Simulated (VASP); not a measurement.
# W3N4 (Pm-3m) in VASP: further runs

The runs below take W3N4 through single point, relaxation of cell and atoms, with PBE.

Everything below comes from runs of VASP 6.6.1. Logs are shortened: lines on timing, memory, paths and dates and some standing lists are left out, and cuts for length are marked.

## Step 1: The cell of the first run

Symmetry: Pm-3m, No. 221, cubic system. The conventional cell has a = 4.215 Å, b = 4.215 Å, c = 4.215 Å, α = 90.00°, β = 90.00°, γ = 90.00°. Within 2.8 Å of W (site symmetry 4/mmm) lie 6 N at 2.11 Å. N (site symmetry m-3m) has 6 W at 2.11 Å within 2.8 Å. Within 2.8 Å of N (site symmetry 4/mmm) lie 4 W at 2.11 Å.

## Step 2: Single point, PBE

INCAR

```
SYSTEM = W3N4
PREC     = Accurate       ! precision mode
ENCUT    = 520            ! plane-wave cutoff, eV
EDIFF    = 1E-6           ! SCF threshold, eV
ISMEAR   = 0              ! smearing method
SIGMA    = 0.1            ! smearing width, eV
LREAL    = .FALSE.        ! projectors in reciprocal space
LASPH    = .TRUE.         ! aspherical terms in the spheres
NELM     = 100            ! most SCF steps
ALGO     = Normal         ! electronic algorithm
ISIF     = 2              ! what is computed and relaxed
LWAVE    = .FALSE.        ! write WAVECAR
LCHARG   = .FALSE.        ! write CHGCAR
GGA      = PE             ! functional
NBANDS   = 40             ! bands
```

KPOINTS

```
Automatic mesh
0
G
  10 10 10
  0 0 0
```

POSCAR

```
W3N4
1.0
    4.2153835116      0.0000000000      0.0000000000
    0.0000000000      4.2153835116      0.0000000000
    0.0000000000      0.0000000000      4.2153835116
W N
3 4
Direct
    0.5000000000      0.5000000000      0.0000000000
    0.0000000000      0.5000000000      0.5000000000
    0.5000000000      0.0000000000      0.5000000000
    0.5000000000      0.5000000000      0.5000000000
    0.5000000000      0.0000000000      0.0000000000
    0.0000000000      0.5000000000      0.0000000000
    0.0000000000      0.0000000000      0.5000000000
```

Potentials or basis: VASP PAW PBE potentials, release 64 (W_sv, N).

Started as:

```
$ cat potpaw_PBE.64/W_sv/POTCAR potpaw_PBE.64/N/POTCAR > POTCAR
$ mpirun -np 1 vasp_std > vasp.out
```

OUTCAR:

```text
SYSTEM = W3N4
   PREC = Accurate
   ENCUT = 520
   EDIFF = 1E-6
   ISMEAR = 0
   LREAL = .FALSE.
   LASPH = .TRUE.
   NELM = 100
   ISIF = 2
   GGA = PE

 ion  position               nearest neighbor table
   1  0.500  0.500  0.000-   4 2.11   5 2.11   6 2.11   4 2.11   5 2.11   6 2.11   3 2.98   3 2.98
                             3 2.98   2 2.98   3 2.98   2 2.98   2 2.98   2 2.98
   2  0.000  0.500  0.500-   4 2.11   6 2.11   7 2.11   6 2.11   7 2.11   4 2.11   3 2.98   3 2.98
                             1 2.98   1 2.98   3 2.98   1 2.98   1 2.98   3 2.98
   3  0.500  0.000  0.500-   4 2.11   5 2.11   7 2.11   5 2.11   4 2.11   7 2.11   2 2.98   1 2.98
                             2 2.98   1 2.98   1 2.98   2 2.98   1 2.98   2 2.98
   4  0.500  0.500  0.500-   1 2.11   2 2.11   3 2.11   1 2.11   3 2.11   2 2.11
   5  0.500  0.000  0.000-   1 2.11   3 2.11   3 2.11   1 2.11
   6  0.000  0.500  0.000-   1 2.11   2 2.11   2 2.11   1 2.11
   7  0.000  0.000  0.500-   2 2.11   3 2.11   2 2.11   3 2.11

  LATTYP: Found a simple cubic cell.
 ALAT       =     4.2153835116

  Lattice vectors:

 A1 = (   4.2153835116,   0.0000000000,   0.0000000000)
 A2 = (   0.0000000000,   4.2153835116,   0.0000000000)
 A3 = (   0.0000000000,   0.0000000000,   4.2153835116)

Analysis of symmetry for initial positions (statically):
=====================================================================
 Subroutine PRICEL returns:
 Original cell was already a primitive cell.

 Routine SETGRP: Setting up the symmetry group for a
 simple cubic supercell.

 Subroutine GETGRP returns: Found 48 space group operations
 (whereof 48 operations were pure point group operations)
 out of a pool of 48 trial point group operations.

The static configuration has the point symmetry O_h .

Analysis of symmetry for dynamics (positions and initial velocities):
=====================================================================
 Subroutine PRICEL returns:
 Original cell was already a primitive cell.

 Routine SETGRP: Setting up the symmetry group for a
 simple cubic supercell.

 Subroutine GETGRP returns: Found 48 space group operations
 (whereof 48 operations were pure point group operations)
 out of a pool of 48 trial point group operations.

The dynamic configuration has the point symmetry O_h .

 Subroutine INISYM returns: Found 48 space group operations
 (whereof 48 operations are pure point group operations),
 and found     1 'primitive' translations

[... 107 lines left out ...]
   NSW    =      0    number of steps for IOM
   IBRION =     -1    ionic relax: 0-MD 1-quasi-New 2-CG
   NFREE  =      0    steps in history (QN), initial steepest desc. (CG)
   ISIF   =      2    stress and relaxation
   ISYM   =      2    0-nonsym 1-usesym 2-fastsym
   POTIM  = 0.5000    time-step for ionic-motion
   TEBEG  =    0.0;   TEEND  =   0.0 temperature during run
   PSTRESS=    0.0 pullay stress
   NELECT =      62.0000    total number of electrons
   NUPDOWN=      -1.0000    fix difference up-down
   EMIN   =  10.00;   EMAX   =-10.00  energy-range for DOS
   EFERMI =   0.00;   METHOD = LEGACY
   ISMEAR =     0;   SIGMA  =   0.10  broadening in eV -4-tet -1-fermi 0-gaus
   EFERMI_NEDOS =   21; number of points for ismear=-14 and -15
   IALGO  =     38    algorithm
   IMIX   =      4    mixing-type and parameters
     AMIX     =   0.40;   BMIX     =  1.00
     AMIX_MAG =   1.60;   BMIX_MAG =  1.00
  volume/ion in A,a.u.               =      10.70        72.21
  Fermi-wavevector in a.u.,A,eV,Ry     =   1.537098  2.904695 32.146092  2.362671
  Thomas-Fermi vector in A             =   2.643655
   LORBIT       =      0    0 simple, 1 ext, 2 COOP (PROOUT), +10 PAW based schemes
   GGA     = PE    functional components
   LHFCALC =     F    Hartree Fock is set to
   AEXX    =    0.0000 exact exchange contribution
   IVDW    =     0    specifies the selected vdW correction
   LEPSILON=     F    determine dielectric tensor
   LRPA    =     F    only Hartree local field effects (RPA)
 non-spin polarized calculation
 Gauss-broadening in eV      SIGMA  =   0.10
  energy-cutoff  :      520.00
  volume of cell :       74.91
 maximum number of plane-waves:      2040
 NGX is ok and might be reduce to    32
   NGX = 15   NGY = 15   NGZ = 15

 number of electron      61.9999992 magnetization

 Free energy of the ion-electron system (eV)
  ---------------------------------------------------
  ext. energy  EPLUGINS =         0.00000000
  ---------------------------------------------------
  free energy    TOTEN  =       -72.60001231 eV

  energy without entropy =      -72.58611940  energy(sigma->0) =      -72.59306586

 E-fermi :  10.5778     XC(G=0): -13.0010

 val. band max:       10.5739916072   @ k =   0.5000   0.0000   0.0000
 cond. band min:      10.5927955891   @ k =   0.5000   0.5000   0.2000
 fundamental gap:      0.0188039819
 Fermi energy:        10.5778257279

 k-point     1 :       0.0000    0.0000    0.0000
  band No.  band energies     occupation
      1     -65.2116      2.00000
      2     -65.1474      2.00000
      3     -65.1474      2.00000
      4     -29.8010      2.00000
      5     -29.8010      2.00000
      6     -29.8010      2.00000
[... 1021 lines left out ...]
     39      13.3791      0.00000
     40      13.6375      0.00000

 [... further k-points ...]

------------------------ aborting loop because EDIFF is reached ----------------------------------------

  FORCE on cell =-STRESS in cart. coord.  units (eV):
  Direction    XX          YY          ZZ          XY          YZ          ZX
  --------------------------------------------------------------------------------------
  -------------------------------------------------------------------------------------
  Total        0.6130039      0.6130039      0.6130039      0.0000000      0.0000000      0.0000000
  in kB       13.1118062     13.1118062     13.1118062      0.0000000      0.0000000      0.0000000
  external PRESSURE =      13.1118062 kB  Pullay stress =       0.0000000 kB

 VOLUME and BASIS-vectors are now :
 -----------------------------------------------------------------------------
  energy-cutoff  :      520.00
  volume of cell :       74.91
      direct lattice vectors                 reciprocal lattice vectors
     4.215383512  0.000000000  0.000000000     0.237226339  0.000000000  0.000000000
     0.000000000  4.215383512  0.000000000     0.000000000  0.237226339  0.000000000
     0.000000000  0.000000000  4.215383512     0.000000000  0.000000000  0.237226339

 POSITION                                       TOTAL-FORCE (eV/Angst)
 -----------------------------------------------------------------------------------
      2.10769      2.10769      0.00000         0.000000      0.000000      0.000000
      0.00000      2.10769      2.10769         0.000000      0.000000      0.000000
      2.10769      0.00000      2.10769         0.000000      0.000000      0.000000
      2.10769      2.10769      2.10769         0.000000      0.000000      0.000000
      2.10769      0.00000      0.00000         0.000000      0.000000      0.000000
      0.00000      2.10769      0.00000         0.000000      0.000000      0.000000
      0.00000      0.00000      2.10769         0.000000      0.000000      0.000000
 -----------------------------------------------------------------------------------
    total drift:                                0.000000     -0.000000     -0.000000

  FREE ENERGIE OF THE ION-ELECTRON SYSTEM (eV)
  ---------------------------------------------------
  free  energy   TOTEN  =       -72.6000123129 eV

  energy  without entropy=      -72.5861193985  energy(sigma->0) =      -72.59306586
```

Wall time 53 s (1 thread of Intel Xeon 6975P-C (Granite Rapids), shared host); peak memory 0.25 GiB.

Results:

```
Free energy            : -72.6000 eV
Pressure               : 1.3 GPa
Band gap on the k mesh : zero (bands 31 and 32 overlap by 2.38 eV)
```

Levels at points of the mesh, in eV from the Fermi level:
```
           k point  band 27  band 28  band 29  band 30  band 31  band 32  band 33  band 34  band 35  band 36
(0.00, 0.00, 0.00)    -3.37    -3.37    -2.02    -2.02    -2.02    -0.78    -0.78    -0.78    -0.29    -0.29
(0.50, 0.00, 0.00)    -3.54    -3.54    -3.22    -1.57    -0.01     0.00     0.00     0.23     0.23     1.98
(0.50, 0.50, 0.00)    -5.45    -1.41    -0.51     0.34     0.36     0.53     0.53     1.22     1.22     2.17
(0.50, 0.50, 0.50)    -2.72    -2.72     1.09     1.09     1.09     1.62     1.62     1.62     2.55     2.55
```

Caveat: spin-orbit coupling is left out, which moves the levels of the heavy elements.

## Step 3: Relaxation of cell and atoms, PBE

This run uses another cell than the first one, of 10.74 Å³/atom.

INCAR

```
SYSTEM = W3N4
  PREC = Accurate
  ENCUT = 600
  EDIFF = 1E-6
  ISMEAR = 0
  SIGMA = 0.1
  LREAL = .FALSE.
  LASPH = .TRUE.
  NELM = 100
  ALGO = Normal
  ISIF = 3
  LWAVE = .FALSE.
  LCHARG = .FALSE.
  GGA = PE
  IBRION = 2
  NSW = 70
  EDIFFG = -0.02
```

KPOINTS

```
regular mesh
0
G
  10 10 10
  0 0 0
```

POSCAR: that of step 2 with these lines changed.

```diff
@@ -2,5 +2,5 @@
 1.0
-    4.2153835116      0.0000000000      0.0000000000
-    0.0000000000      4.2153835116      0.0000000000
-    0.0000000000      0.0000000000      4.2153835116
+    4.2204907000      0.0000000000      0.0000000000
+    0.0000000000      4.2204907000      0.0000000000
+    0.0000000000      0.0000000000      4.2204907000
 W N
```

Potentials or basis: VASP PAW PBE potentials, release 64 (W_sv, N).

Started as:

```
$ cat potpaw_PBE.64/W_sv/POTCAR potpaw_PBE.64/N/POTCAR > POTCAR
$ mpirun -np 1 vasp_std > vasp.out
```

OUTCAR:

```text
SYSTEM = W3N4
   PREC = Accurate
   ENCUT = 600
   EDIFF = 1E-6
   ISMEAR = 0
   LREAL = .FALSE.
   LASPH = .TRUE.
   NELM = 100
   ISIF = 3
   GGA = PE
   IBRION = 2
   NSW = 70
   EDIFFG = -0.02

 ion  position               nearest neighbor table
   1  0.500  0.500  0.000-   4 2.11   5 2.11   6 2.11   4 2.11   5 2.11   6 2.11   3 2.98   3 2.98
                             3 2.98   2 2.98   3 2.98   2 2.98   2 2.98   2 2.98
   2  0.000  0.500  0.500-   4 2.11   6 2.11   7 2.11   6 2.11   7 2.11   4 2.11   3 2.98   3 2.98
                             1 2.98   1 2.98   3 2.98   1 2.98   1 2.98   3 2.98
   3  0.500  0.000  0.500-   4 2.11   5 2.11   7 2.11   5 2.11   4 2.11   7 2.11   2 2.98   1 2.98
                             2 2.98   1 2.98   1 2.98   2 2.98   1 2.98   2 2.98
   4  0.500  0.500  0.500-   1 2.11   2 2.11   3 2.11   1 2.11   3 2.11   2 2.11
   5  0.500  0.000  0.000-   1 2.11   3 2.11   3 2.11   1 2.11
   6  0.000  0.500  0.000-   1 2.11   2 2.11   2 2.11   1 2.11
   7  0.000  0.000  0.500-   2 2.11   3 2.11   2 2.11   3 2.11

  LATTYP: Found a simple cubic cell.
 ALAT       =     4.2204907000

  Lattice vectors:

 A1 = (   4.2204907000,   0.0000000000,   0.0000000000)
[... 197 lines left out ...]
  band No.  band energies     occupation
      1     -65.2668      2.00000
      2     -65.2039      2.00000
      3     -65.2039      2.00000
      4     -29.8493      2.00000
      5     -29.8493      2.00000
      6     -29.8493      2.00000
[... 949 lines left out ...]
     36      12.2675      0.00000
     37      12.4168      0.00000

 [... further k-points ...]

------------------------ aborting loop because EDIFF is reached ----------------------------------------

  FORCE on cell =-STRESS in cart. coord.  units (eV):
  Direction    XX          YY          ZZ          XY          YZ          ZX
  --------------------------------------------------------------------------------------
  -------------------------------------------------------------------------------------
  Total       -0.0336494     -0.0336494     -0.0336494     -0.0000000     -0.0000000      0.0000000
  in kB       -0.7171321     -0.7171321     -0.7171321     -0.0000000     -0.0000000      0.0000000
  external PRESSURE =      -0.7171321 kB  Pullay stress =       0.0000000 kB

 VOLUME and BASIS-vectors are now :
 -----------------------------------------------------------------------------
  energy-cutoff  :      600.00
  volume of cell :       75.18
      direct lattice vectors                 reciprocal lattice vectors
     4.220490700  0.000000000  0.000000000     0.236939273  0.000000000  0.000000000
     0.000000000  4.220490700  0.000000000     0.000000000  0.236939273  0.000000000
     0.000000000  0.000000000  4.220490700     0.000000000  0.000000000  0.236939273

 POSITION                                       TOTAL-FORCE (eV/Angst)
 -----------------------------------------------------------------------------------
      2.11025      2.11025      0.00000         0.000000      0.000000      0.000000
      0.00000      2.11025      2.11025         0.000000      0.000000      0.000000
      2.11025      0.00000      2.11025         0.000000      0.000000      0.000000
      2.11025      2.11025      2.11025         0.000000      0.000000      0.000000
      2.11025      0.00000      0.00000         0.000000      0.000000      0.000000
      0.00000      2.11025      0.00000         0.000000      0.000000      0.000000
      0.00000      0.00000      2.11025         0.000000      0.000000      0.000000
 -----------------------------------------------------------------------------------
    total drift:                                0.000000      0.000000      0.000000

  FREE ENERGIE OF THE ION-ELECTRON SYSTEM (eV)
  ---------------------------------------------------
  free  energy   TOTEN  =       -72.6083768243 eV

  energy  without entropy=      -72.5944110553  energy(sigma->0) =      -72.60139394

 reached required accuracy - stopping structural energy minimisation
```

OSZICAR:

```text
N       E                     dE             d eps       ncg     rms          rms(c)
DAV:   1     0.809153028926E+03    0.80915E+03   -0.39139E+04  4232   0.210E+03
DAV:   2    -0.143919936938E+02   -0.82355E+03   -0.80336E+03  4394   0.624E+02
DAV:   3    -0.828727139713E+02   -0.68481E+02   -0.66041E+02  4924   0.165E+02
DAV:   4    -0.853470627086E+02   -0.24743E+01   -0.23617E+01  5070   0.287E+01
DAV:   5    -0.854187445284E+02   -0.71682E-01   -0.69186E-01  5073   0.399E+00    0.562E+01
DAV:   6    -0.736668515443E+02    0.11752E+02   -0.88694E+01  4955   0.497E+01    0.190E+01
DAV:   7    -0.728214293537E+02    0.84542E+00   -0.87459E+00  4920   0.146E+01    0.136E+01
DAV:   8    -0.726257621023E+02    0.19567E+00   -0.11454E+00  5004   0.672E+00    0.202E+00
DAV:   9    -0.726095599952E+02    0.16202E-01   -0.83492E-02  4988   0.187E+00    0.475E-01
DAV:  10    -0.726091304879E+02    0.42951E-03   -0.33251E-02  5138   0.992E-01    0.364E-01
DAV:  11    -0.726082637717E+02    0.86672E-03   -0.56749E-03  5113   0.426E-01    0.830E-02
DAV:  12    -0.726083719834E+02   -0.10821E-03   -0.63331E-04  4541   0.165E-01    0.363E-02
DAV:  13    -0.726083839947E+02   -0.12011E-04   -0.14060E-04  5058   0.855E-02    0.516E-02
DAV:  14    -0.726083763507E+02    0.76440E-05   -0.32247E-05  5106   0.350E-02    0.627E-03
DAV:  15    -0.726083768243E+02   -0.47361E-06   -0.24533E-06  3691   0.884E-03
   1 F= -.72608377E+02 E0= -.72601394E+02  d E =-.726084E+02
```

Wall time 93 s (1 thread of Intel Xeon 6975P-C (Granite Rapids), shared host); peak memory 0.29 GiB.

What came out:

| Item | Value |
| --- | --- |
| Free energy | -72.6084 eV |
| Pressure after relaxing | -0.1 GPa |
| Band gap on the k mesh | zero (bands 31 and 32 overlap by 2.37 eV) |

Final structure:
```
W N
1.0
     4.22049    0.00000    0.00000
     0.00000    4.22049    0.00000
     0.00000    0.00000    4.22049
W N
3 4
Direct
  0.50000 0.50000 0.00000
  0.00000 0.50000 0.50000
  0.50000 0.00000 0.50000
  0.50000 0.50000 0.50000
  0.50000 0.00000 0.00000
  0.00000 0.50000 0.00000
  0.00000 0.00000 0.50000
```

Levels at points of the mesh, in eV from the Fermi level:
| k point | band 27 | band 28 | band 29 | band 30 | band 31 | band 32 | band 33 | band 34 | band 35 | band 36 |
| --- | --- | --- | --- | --- | --- | --- | --- | --- | --- | --- |
| (0.00, 0.00, 0.00) | -3.36 | -3.36 | -2.01 | -2.01 | -2.01 | -0.78 | -0.78 | -0.78 | -0.29 | -0.29 |
| (0.50, 0.00, 0.00) | -3.53 | -3.53 | -3.20 | -1.56 | -0.01 | 0.00 | 0.00 | 0.23 | 0.23 | 1.97 |
| (0.50, 0.50, 0.00) | -5.43 | -1.40 | -0.51 | 0.33 | 0.36 | 0.53 | 0.53 | 1.21 | 1.21 | 2.16 |
| (0.50, 0.50, 0.50) | -2.70 | -2.70 | 1.08 | 1.08 | 1.08 | 1.60 | 1.60 | 1.60 | 2.54 | 2.54 |

Caveat: the relaxation stopped at its first step, so nothing moved; spin-orbit coupling is left out, which moves the levels of the heavy elements.

[end of part 1 of 2]
